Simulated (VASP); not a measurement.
Write the native input for VASP 6.6.1 that does the following.

```
Task                   : single point
Functional             : r2SCAN
Dispersion             : rVV10
Potentials or basis    : VASP PAW PBE potentials, release 64 (La, B, N)
Cutoff                 : 520 eV
k mesh                 : 12 × 12 × 4
Occupations            : fermi-dirac, width 0.03 eV
Spin                   : no spin polarisation
Dipole correction      : no
Further INCAR settings : ALGO = Normal; EDIFF = 1e-07; NBANDS = 25
```

Crystal: LaB2N3.

```
La B N
1.0
     2.73187    0.00000    0.00000
    -1.36594    2.36587    0.00000
     0.00000    0.00000    8.18712
La B N
1 2 3
Cartesian
  0.0000 0.0000 0.0000
  0.0000 1.5772 5.5195
  1.3659 0.7886 2.6676
  0.0000 1.5772 2.1057
  1.3659 0.7886 6.0814
  0.0000 0.0000 4.0936
```

The input as run:

POSCAR

```
LaB2N3
1.0
    2.7318742166      0.0000000000      0.0000000000
   -1.3659371083      2.3658724715      0.0000000000
    0.0000000000      0.0000000000      8.1871190528
La B N
1 2 3
Direct
    0.0000000000      0.0000000000      0.0000000000
    0.3333333333      0.6666666667      0.6741728557
    0.6666666667      0.3333333333      0.3258271443
    0.3333333333      0.6666666667      0.2571957255
    0.6666666667      0.3333333333      0.7428042745
    0.0000000000      0.0000000000      0.5000000000
```

INCAR.step1

```
SYSTEM = LaB2N3
ALGO = Normal ; EDIFF = 1E-4
ENCUT = 520 ; GGA = PE
ISMEAR = -1 ; LASPH = .TRUE.
LCHARG = .FALSE. ; LREAL = .FALSE.
LWAVE = .TRUE. ; NBANDS = 25
NELM = 100 ; PREC = Accurate
SIGMA = 0.03
```

INCAR.step2

```
SYSTEM = LaB2N3
ALGO = Normal ; BPARAM = 11.95
CPARAM = 0.0093 ; EDIFF = 1E-7
ENCUT = 520 ; ISIF = 2
ISMEAR = -1 ; ISTART = 1
IVDW_NL = 2 ; LASPH = .TRUE.
LCHARG = .FALSE. ; LMIXTAU = .TRUE.
LREAL = .FALSE. ; LUSE_VDW = .TRUE.
LWAVE = .FALSE. ; METAGGA = R2SCAN
NBANDS = 25 ; NELM = 100
PREC = Accurate ; SIGMA = 0.03
```

KPOINTS

```
k-points
0
G
  12 12 4
  0 0 0
```

Potentials or basis: VASP PAW PBE potentials, release 64 (La, B, N).

The run is started by

```bash
$ cat potpaw_PBE.64/La/POTCAR potpaw_PBE.64/B/POTCAR potpaw_PBE.64/N/POTCAR > POTCAR
$ cp INCAR.step1 INCAR
$ mpirun -np 1 vasp_std > vasp.out
$ cp INCAR.step2 INCAR
$ mpirun -np 1 vasp_std > vasp.out
```

It gave:

```json
{"Pressure": "0.1 GPa", "Largest force": "0.038 eV/Å", "Band gap on the k mesh": "zero (bands 16 and 17 overlap by 1.29 eV)"}
```

Caveat: the PAW data sets were made with another functional, which shifts forces and pressure a little; spin-orbit coupling is left out, which moves the levels of the heavy elements.

Wall time 6 min on 1 thread of Intel(R) Xeon(R) 6975P-C (Granite Rapids) (shared host), peak memory 0.35 GiB.
